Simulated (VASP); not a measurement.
# Li3ZrO (P2/m) in VASP: notebook

Runs on Li3ZrO. Level: PBE. Tasks: single point.

Program: VASP 6.6.1. These are calculated values, not measurements. Logs are shortened: lines on timing, memory, paths and dates and some standing lists are left out, and cuts for length are marked.

## Step 1: The cell of the first run

The typed cell holds 5 atoms: a = 4.080 Å, b = 4.215 Å, c = 4.557 Å, α = 90.00°, β = 90.06°, γ = 90.00°.

The cell was generated, and may not be a known phase.

## Step 2: Single point, PBE

Contents of INCAR:

```
PREC = Accurate ; ENCUT = 750
EDIFF = 1E-6 ; ISMEAR = 0
SIGMA = 0.1 ; LREAL = F
LASPH = T ; NELM = 120
ALGO = Normal ; ISIF = 2
LWAVE = F ; LCHARG = F
GGA = PE ; NBANDS = 22
GGA_COMPAT = F
```

Contents of KPOINTS:

```
regular mesh
0
Gamma
  8 8 8
```

Contents of POSCAR:

```
Li3ZrO
1.0
    4.0798021429      0.0000000000      0.0397227861
    0.0000000000      4.2145674573      0.0000000000
   -0.0487748873      0.0000000000      4.5564736656
Li Zr O
3 1 1
Direct
    0.0000000000      0.0000000000      0.5000000000
    0.0000000000      0.5000000000      0.0000000000
    0.5000000000      0.0000000000      0.0000000000
    0.5000000000      0.5000000000      0.5000000000
    0.5000000000      0.0000000000      0.5000000000
```

Potentials or basis: VASP PAW PBE potentials, release 64 (Li_sv, Zr_sv, O).

Started as:

```console
cat potpaw_PBE.64/Li_sv/POTCAR potpaw_PBE.64/Zr_sv/POTCAR potpaw_PBE.64/O/POTCAR > POTCAR
mpirun -np 1 vasp_std > vasp.out
```

OUTCAR:

```text
PREC = Accurate
   ENCUT = 750
   EDIFF = 1E-6
   ISMEAR = 0
   LREAL = F
   LASPH = T
   NELM = 120
   ISIF = 2
   GGA = PE

 ion  position               nearest neighbor table
   1  0.000  0.000  0.500-   5 2.04   5 2.04   4 2.93   4 2.93   4 2.93   4 2.93
   2  0.000  0.500  0.000-   4 3.06   4 3.06   4 3.06   4 3.06
   3  0.500  0.000  0.000-   5 2.28   5 2.28   4 3.10   4 3.10   4 3.10   4 3.10
   4  0.500  0.500  0.500-   5 2.11   5 2.11   1 2.93   1 2.93   1 2.93   1 2.93   2 3.06   2 3.06
                             2 3.06   2 3.06   3 3.10   3 3.10   3 3.10   3 3.10
   5  0.500  0.000  0.500-   1 2.04   1 2.04   4 2.11   4 2.11   3 2.28   3 2.28

  LATTYP: Found a simple monoclinic cell.
 ALAT       =     4.0799955178
 B/A-ratio  =     1.0329833547
 C/A-ratio  =     1.1168479706
 COS(beta)  =    -0.0009679747

  Lattice vectors:

 A1 = (   4.0798021429,   0.0000000000,   0.0397227861)
 A2 = (   0.0000000000,   4.2145674573,   0.0000000000)
 A3 = (  -0.0487748873,   0.0000000000,   4.5564736656)

Analysis of symmetry for initial positions (statically):
=====================================================================
 Subroutine PRICEL returns:
 Original cell was already a primitive cell.

 Routine SETGRP: Setting up the symmetry group for a
 simple monoclinic supercell.

 Subroutine GETGRP returns: Found  4 space group operations
 (whereof  4 operations were pure point group operations)
 out of a pool of  4 trial point group operations.

The static configuration has the point symmetry C_2h.

Analysis of symmetry for dynamics (positions and initial velocities):
=====================================================================
 Subroutine PRICEL returns:
 Original cell was already a primitive cell.

 Routine SETGRP: Setting up the symmetry group for a
 simple monoclinic supercell.

 Subroutine GETGRP returns: Found  4 space group operations
 (whereof  4 operations were pure point group operations)
 out of a pool of  4 trial point group operations.

The dynamic configuration has the point symmetry C_2h.

 Subroutine INISYM returns: Found  4 space group operations
 (whereof  4 operations are pure point group operations),
 and found     1 'primitive' translations

----------------------------------------------------------------------------------------

                                     Primitive cell

  volume of cell :      78.3549

  direct lattice vectors                    reciprocal lattice vectors
     4.079802143  0.000000000  0.039722786     0.245084382  0.000000000  0.002623512
     0.000000000  4.214567457  0.000000000     0.000000000  0.237272273  0.000000000
    -0.048774887  0.000000000  4.556473666    -0.002136616  0.000000000  0.219445093

  length of vectors
     4.079995518  4.214567457  4.556734714     0.245098423  0.237272273  0.219455494

  position of ions in fractional coordinates (direct lattice)
     0.000000000  0.000000000  0.500000000
     0.000000000  0.500000000  0.000000000
     0.500000000  0.000000000  0.000000000
     0.500000000  0.500000000  0.500000000
     0.500000000  0.000000000  0.500000000

  ion indices of the primitive-cell ions
   primitive index   ion index
                 1           1
                 2           2
                 3           3
                 4           4
                 5           5

----------------------------------------------------------------------------------------

 KPOINTS: regular mesh

Automatic generation of k-mesh.
 Grid dimensions read from file:
 generate k-points for:    8    8    8

 Generating k-lattice:

  Cartesian coordinates                     Fractional coordinates (reciprocal lattice)
     0.030635548  0.000000000  0.000327939     0.125000000  0.000000000  0.000000000
     0.000000000  0.029659034  0.000000000     0.000000000  0.125000000  0.000000000
    -0.000267077  0.000000000  0.027430637     0.000000000  0.000000000  0.125000000

  Length of vectors
     0.030637303  0.029659034  0.027431937

  Shift w.r.t. Gamma in fractional coordinates (k-lattice)
     0.000000000  0.000000000  0.000000000

 Subroutine IBZKPT returns following result:
 ===========================================

 Found    170 irreducible k-points:

 Following reciprocal coordinates:
            Coordinates               Weight
  0.000000  0.000000  0.000000      1.000000
  0.125000  0.000000  0.000000      2.000000
  0.250000  0.000000  0.000000      2.000000
  0.375000  0.000000  0.000000      2.000000
  0.500000  0.000000  0.000000      1.000000
  0.000000  0.125000  0.000000      2.000000
[... 16 lines left out ...]
  0.250000  0.500000  0.000000      2.000000
  0.375000  0.500000  0.000000      2.000000
 [... further k-points ...]
   k-points           NKPTS =    170   k-points in BZ     NKDIM =    170   number of bands    NBANDS=     22
   number of dos      NEDOS =    301   number of ions     NIONS =      5
   total plane-waves  NPLWV =  60480
   dimension x,y,z NGX =    36 NGY =   40 NGZ =   42
   dimension x,y,z NGXF=    72 NGYF=   80 NGZF=   84
   ions per type =               3   1   1
   NGX,Y,Z   is equivalent  to a cutoff of  14.67, 15.78, 15.32 a.u.
   NGXF,Y,Z  is equivalent  to a cutoff of  29.34, 31.56, 30.65 a.u.
 SYSTEM =  unknown system
   PREC   = accura    normal or accurate (medium, high low for compatibility)
   ISTART =      0    job   : 0-new  1-cont  2-samecut
   ICHARG =      2    charge: 1-file 2-atom 10-const
   ISPIN  =      1    spin polarized calculation?
   LNONCOLLINEAR =      F non collinear calculations
   LSORBIT =      F    spin-orbit coupling
   LASPH  =      T    aspherical Exc in radial PAW
   ENCUT  =  750.0 eV  55.12 Ry    7.42 a.u.   9.11  9.41 10.18*2*pi/ulx,y,z
   NELM   =    120;   NELMIN=  2; NELMDL= -5     # of ELM steps
   EDIFF  = 0.1E-05   stopping-criterion for ELM
   LREAL  =      F    real-space projection
[... 7 lines left out ...]
   TEBEG  =    0.0;   TEEND  =   0.0 temperature during run
   PSTRESS=    0.0 pullay stress
   NELECT =      27.0000    total number of electrons
   NUPDOWN=      -1.0000    fix difference up-down
   EMIN   =  10.00;   EMAX   =-10.00  energy-range for DOS
   EFERMI =   0.00;   METHOD = LEGACY
   ISMEAR =     0;   SIGMA  =   0.10  broadening in eV -4-tet -1-fermi 0-gaus
   EFERMI_NEDOS =   21; number of points for ismear=-14 and -15
   IALGO  =     38    algorithm
   IMIX   =      4    mixing-type and parameters
     AMIX     =   0.40;   BMIX     =  1.00
     AMIX_MAG =   1.60;   BMIX_MAG =  1.00
  volume/ion in A,a.u.               =      15.67       105.75
  Fermi-wavevector in a.u.,A,eV,Ry     =   1.147732  2.168900 17.922817  1.317290
  Thomas-Fermi vector in A             =   2.284411
   LORBIT       =      0    0 simple, 1 ext, 2 COOP (PROOUT), +10 PAW based schemes
   GGA     = PE    functional components
   LHFCALC =     F    Hartree Fock is set to
   AEXX    =    0.0000 exact exchange contribution
   IVDW    =     0    specifies the selected vdW correction
   LEPSILON=     F    determine dielectric tensor
   LRPA    =     F    only Hartree local field effects (RPA)
 non-spin polarized calculation
 Gauss-broadening in eV      SIGMA  =   0.10
  energy-cutoff  :      750.00
  volume of cell :       78.35
 maximum number of plane-waves:      3704
   NGX = 19   NGY = 19   NGZ = 21

 number of electron      27.0000004 magnetization

 Free energy of the ion-electron system (eV)
  ---------------------------------------------------
  ext. energy  EPLUGINS =         0.00000000
  ---------------------------------------------------
  free energy    TOTEN  =       -23.35931549 eV

  energy without entropy =      -23.33745170  energy(sigma->0) =      -23.34838359

 E-fermi :   4.1147     XC(G=0):  -8.9910

 val. band max:        4.1119493134   @ k =   0.3750   0.1250   0.3750
 cond. band min:       4.1146981310   @ k =   0.2500   0.0000   0.5000
 fundamental gap:      0.0027488176
 Fermi energy:         4.1146794508

 k-point     1 :       0.0000    0.0000    0.0000
  band No.  band energies     occupation
      1     -45.4528      2.00000
      2     -42.4012      2.00000
      3     -41.9163      2.00000
      4     -41.5123      2.00000
      5     -23.7583      2.00000
      6     -23.4394      2.00000
[... 14 lines left out ...]
     21      10.3357      0.00000
     22      11.5579      0.00000

 k-point     2 :       0.1250    0.0000    0.0000
  band No.  band energies     occupation
      1     -45.4525      2.00000
      2     -42.4011      2.00000
      3     -41.9163      2.00000
      4     -41.5123      2.00000
      5     -23.7577      2.00000
      6     -23.4388      2.00000
[... 14 lines left out ...]
     21      10.4411      0.00000
     22      11.7780      0.00000

 k-point     3 :       0.2500    0.0000    0.0000
  band No.  band energies     occupation
      1     -45.4517      2.00000
      2     -42.4010      2.00000
      3     -41.9164      2.00000
      4     -41.5124      2.00000
      5     -23.7563      2.00000
      6     -23.4374      2.00000
[... 14 lines left out ...]
     21      10.2299      0.00000
     22      11.9457      0.00000

 k-point     4 :       0.3750    0.0000    0.0000
  band No.  band energies     occupation
      1     -45.4509      2.00000
      2     -42.4009      2.00000
      3     -41.9164      2.00000
      4     -41.5124      2.00000
      5     -23.7548      2.00000
      6     -23.4360      2.00000
[... 14 lines left out ...]
     21       9.3655      0.00000
     22      11.1453      0.00000

 k-point     5 :       0.5000    0.0000    0.0000
  band No.  band energies     occupation
      1     -45.4506      2.00000
      2     -42.4009      2.00000
      3     -41.9164      2.00000
      4     -41.5124      2.00000
      5     -23.7543      2.00000
      6     -23.4354      2.00000
[... 14 lines left out ...]
     21       9.9956      0.00000
     22      10.4502      0.00000

 k-point     6 :       0.0000    0.1250    0.0000
  band No.  band energies     occupation
      1     -45.4522      2.00000
      2     -42.4012      2.00000
      3     -41.9164      2.00000
      4     -41.5123      2.00000
      5     -23.8007      2.00000
      6     -23.4384      2.00000
[... 14 lines left out ...]
     21      10.9000      0.00000
     22      11.5862      0.00000

 k-point     7 :       0.1250    0.1250    0.0000
  band No.  band energies     occupation
      1     -45.4519      2.00000
      2     -42.4012      2.00000
      3     -41.9164      2.00000
      4     -41.5124      2.00000
      5     -23.8002      2.00000
      6     -23.4378      2.00000
[... 324 lines left out ...]
      6     -23.4298      2.00000
[... 14 lines left out ...]
     21      11.2061      0.00000
     22      11.4234      0.00000

 k-point    21 :       0.0000    0.5000    0.0000
  band No.  band energies     occupation
      1     -45.4489      2.00000
      2     -42.4012      2.00000
      3     -41.9168      2.00000
      4     -41.5124      2.00000
      5     -24.0319      2.00000
      6     -23.4327      2.00000
[... 14 lines left out ...]
     21      10.7813      0.00000
     22      11.2766      0.00000

 k-point    22 :       0.1250    0.5000    0.0000
  band No.  band energies     occupation
      1     -45.4487      2.00000
      2     -42.4012      2.00000
      3     -41.9167      2.00000
      4     -41.5124      2.00000
      5     -24.0320      2.00000
      6     -23.4321      2.00000
[... 14 lines left out ...]
     21      10.0744      0.00000
     22      11.3461      0.00000

 k-point    23 :       0.2500    0.5000    0.0000
  band No.  band energies     occupation
      1     -45.4480      2.00000
      2     -42.4011      2.00000
      3     -41.9165      2.00000
      4     -41.5124      2.00000
      5     -24.0322      2.00000
      6     -23.4308      2.00000
[... 14 lines left out ...]
     21       9.3380      0.00000
     22      11.4503      0.00000

 k-point    24 :       0.3750    0.5000    0.0000
  band No.  band energies     occupation
      1     -45.4474      2.00000
      2     -42.4010      2.00000
      3     -41.9162      2.00000
      4     -41.5124      2.00000
      5     -24.0324      2.00000
      6     -23.4294      2.00000
[... 14 lines left out ...]
     21      10.4371      0.00000
     22      11.4826      0.00000

 [... further k-points ...]

------------------------ aborting loop because EDIFF is reached ----------------------------------------

  FORCE on cell =-STRESS in cart. coord.  units (eV):
  Direction    XX          YY          ZZ          XY          YZ          ZX
  --------------------------------------------------------------------------------------
  -------------------------------------------------------------------------------------
  Total       -0.0836440      0.0131139     -0.0808017      0.0000000      0.0000000      0.0103109
  in kB       -1.7103274      0.2681490     -1.6522090      0.0000000      0.0000000      0.2108347
  external PRESSURE =      -1.0314625 kB  Pullay stress =       0.0000000 kB

 VOLUME and BASIS-vectors are now :
 -----------------------------------------------------------------------------
  energy-cutoff  :      750.00
  volume of cell :       78.35
      direct lattice vectors                 reciprocal lattice vectors
     4.079802143  0.000000000  0.039722786     0.245084382  0.000000000  0.002623512
     0.000000000  4.214567457  0.000000000     0.000000000  0.237272273  0.000000000
    -0.048774887  0.000000000  4.556473666    -0.002136616  0.000000000  0.219445093

 POSITION                                       TOTAL-FORCE (eV/Angst)
 -----------------------------------------------------------------------------------
     -0.02439      0.00000      2.27824        -0.000000      0.000000      0.000000
      0.00000      2.10728      0.00000        -0.000000      0.000000      0.000000
      2.03990      0.00000      0.01986        -0.000000      0.000000      0.000000
      2.01551      2.10728      2.29810        -0.000000      0.000000      0.000000
      2.01551      0.00000      2.29810         0.000000      0.000000      0.000000
 -----------------------------------------------------------------------------------
    total drift:                                0.000000      0.000000      0.000000

  FREE ENERGIE OF THE ION-ELECTRON SYSTEM (eV)
  ---------------------------------------------------
  free  energy   TOTEN  =       -23.3593154872 eV

  energy  without entropy=      -23.3374516978  energy(sigma->0) =      -23.34838359
```

Wall time 8.5 min (1 thread of Oxide Virtual Turin-like, shared host); peak memory 0.55 GiB.

Results:

```yaml
Free_energy: -23.3593 eV
Pressure: -0.1 GPa
Band_gap_on_the_k_mesh: zero (an odd number of electrons rules out a gap without spin polarisation)
```

Stress tensor (GPa, compression positive):
```
-0.17  0.00  0.02
 0.00  0.03  0.00
 0.02  0.00 -0.17
```

## Step 3: Single point, PBE, collinear spin

This run uses another cell than the first one, of 15.63 Å³/atom.

Contents of INCAR:

```
PREC = Accurate
ENCUT = 750
EDIFF = 1E-6
ISMEAR = 0
SIGMA = 0.1
LREAL = F
LASPH = T
NELM = 200
ALGO = Normal
ISIF = 2
LWAVE = F
LCHARG = F
ISPIN = 2
MAGMOM = 0 0 0 1 0
LORBIT = 11
LMAXMIX = 4
GGA = PE
NBANDS = 26
GGA_COMPAT = F
```

Contents of KPOINTS:

```
regular mesh
0
Gamma
  4 4 4
```

Changes to POSCAR since step 2:

```diff
@@ -2,5 +2,5 @@
 1.0
-    4.0798021429      0.0000000000      0.0397227861
-    0.0000000000      4.2145674573      0.0000000000
-   -0.0487748873      0.0000000000      4.5564736656
+    4.1019403852      0.0000000000      0.0000000000
+    0.0000000000      4.2119210479      0.0000000000
+   -0.0930894100      0.0000000000      4.5242217938
 Li Zr O
```

Potentials or basis: VASP PAW PBE potentials, release 64 (Li_sv, Zr_sv, O).

Started as:

```console
cat potpaw_PBE.64/Li_sv/POTCAR potpaw_PBE.64/Zr_sv/POTCAR potpaw_PBE.64/O/POTCAR > POTCAR
mpirun -np 1 vasp_std > vasp.out
```

OUTCAR:

```text
PREC = Accurate
   ENCUT = 750
   EDIFF = 1E-6
   ISMEAR = 0
   LREAL = F
   LASPH = T
   NELM = 200
   ISIF = 2
   ISPIN = 2
   LORBIT = 11
   GGA = PE

 ion  position               nearest neighbor table
   1  0.000  0.000  0.500-   5 2.05   5 2.05   4 2.94   4 2.94   4 2.94   4 2.94
   2  0.000  0.500  0.000-   4 3.02   4 3.02   4 3.08   4 3.08
   3  0.500  0.000  0.000-   5 2.26   5 2.26   4 3.09   4 3.09   4 3.09   4 3.09
   4  0.500  0.500  0.500-   5 2.11   5 2.11   1 2.94   1 2.94   1 2.94   1 2.94   2 3.02   2 3.02
                             2 3.08   2 3.08   3 3.09   3 3.09   3 3.09   3 3.09
   5  0.500  0.000  0.500-   1 2.05   1 2.05   4 2.11   4 2.11   3 2.26   3 2.26

  LATTYP: Found a simple monoclinic cell.
 ALAT       =     4.1019403852
 B/A-ratio  =     1.0268118628
 C/A-ratio  =     1.1031801931
[... 1586 lines left out ...]
 -----------------------------------------------------------------------------------
     -0.04654      0.00000      2.26211         0.000000      0.000000      0.000000
      0.00000      2.10596      0.00000         0.000000      0.000000      0.000000
      2.05097      0.00000      0.00000         0.000000      0.000000      0.000000
      2.00443      2.10596      2.26211        -0.000000      0.000000      0.000000
      2.00443      0.00000      2.26211         0.000000      0.000000      0.000000
 -----------------------------------------------------------------------------------
    total drift:                                0.000000      0.000000     -0.000000

  FREE ENERGIE OF THE ION-ELECTRON SYSTEM (eV)
  ---------------------------------------------------
  free  energy   TOTEN  =       -23.3901782301 eV

  energy  without entropy=      -23.3741402049  energy(sigma->0) =      -23.38215922

 total charge

# of ion       s       p       d       tot
------------------------------------------
    1        2.028   0.068   0.000   2.096
    2        2.050   0.059   0.000   2.109
    3        2.024   0.054   0.000   2.079
    4        2.197   5.980   1.536   9.713
    5        1.563   3.456   0.000   5.018
--------------------------------------------------
tot          9.862   9.617   1.536  21.016

 magnetization (x)

# of ion       s       p       d       tot
------------------------------------------
    1       -0.000  -0.000   0.000  -0.000
    2        0.000  -0.001   0.000  -0.001
    3       -0.000  -0.000   0.000  -0.001
    4        0.000   0.000   0.003   0.004
    5       -0.000  -0.002   0.000  -0.002
--------------------------------------------------
tot         -0.000  -0.003   0.003  -0.000
```

OSZICAR:

```text
N       E                     dE             d eps       ncg     rms          rms(c)
DAV:   1     0.266558014031E+03    0.26656E+03   -0.15241E+04  3120   0.137E+03
DAV:   2     0.185516566218E+01   -0.26470E+03   -0.25196E+03  3580   0.359E+02
DAV:   3    -0.248426375995E+02   -0.26698E+02   -0.26300E+02  5396   0.830E+01
DAV:   4    -0.266959951320E+02   -0.18534E+01   -0.18304E+01  4316   0.240E+01
DAV:   5    -0.267779789112E+02   -0.81984E-01   -0.81960E-01  4774   0.388E+00    0.161E+01
DAV:   6    -0.236414438984E+02    0.31365E+01   -0.17505E+01  3832   0.195E+01    0.649E+00
DAV:   7    -0.234251198967E+02    0.21632E+00   -0.20123E+00  3696   0.601E+00    0.485E+00
DAV:   8    -0.234124174806E+02    0.12702E-01   -0.33565E-01  3936   0.328E+00    0.192E+00
DAV:   9    -0.233899251477E+02    0.22492E-01   -0.59522E-02  3812   0.129E+00    0.378E-01
DAV:  10    -0.233905286864E+02   -0.60354E-03   -0.87303E-03  4118   0.479E-01    0.362E-01
DAV:  11    -0.233900876850E+02    0.44100E-03   -0.17912E-03  3852   0.234E-01    0.946E-02
DAV:  12    -0.233901649563E+02   -0.77271E-04   -0.20462E-04  4352   0.771E-02    0.270E-02
DAV:  13    -0.233901774805E+02   -0.12524E-04   -0.21608E-05  4162   0.257E-02    0.924E-03
DAV:  14    -0.233901782301E+02   -0.74955E-06   -0.25131E-06  3508   0.720E-03
   1 F= -.23390178E+02 E0= -.23382159E+02  d E =-.160380E-01  mag=    -0.0158
```

stdout:

```text
POSCAR found type information on POSCAR LiZrO
 POSCAR found :  3 types and       5 ions
 scaLAPACK will be used
 LDA part: xc-table for (Slater+PW92), standard interpolation
 POSCAR, INCAR and KPOINTS ok, starting setup
 FFT: planning ... GRIDC
 FFT: planning ... GRID_SOFT
 FFT: planning ... GRID
 WAVECAR not read
 entering main loop
```

It took 2.4 min on 1 thread of Oxide Virtual Turin-like, shared host; peak memory 0.34 GiB.

What came out:

| Quantity | Value |
| --- | --- |
| Free energy | -23.3902 eV |
| Pressure | -0.2 GPa |
| Net moment | -0.02 μB per cell |
| Valence electrons inside the program's atomic spheres | Li 2.10, 2.11, 2.08; Zr 9.71; O 5.02 |

Stress tensor (GPa, compression positive):
```
-0.28  0.00  0.55
 0.00  0.23  0.00
 0.55  0.00 -0.55
```

Caveat: the k points lie up to 0.38 Å⁻¹ apart.

The gap in the log of VASP goes by the Fermi energy; the results here count the filled bands.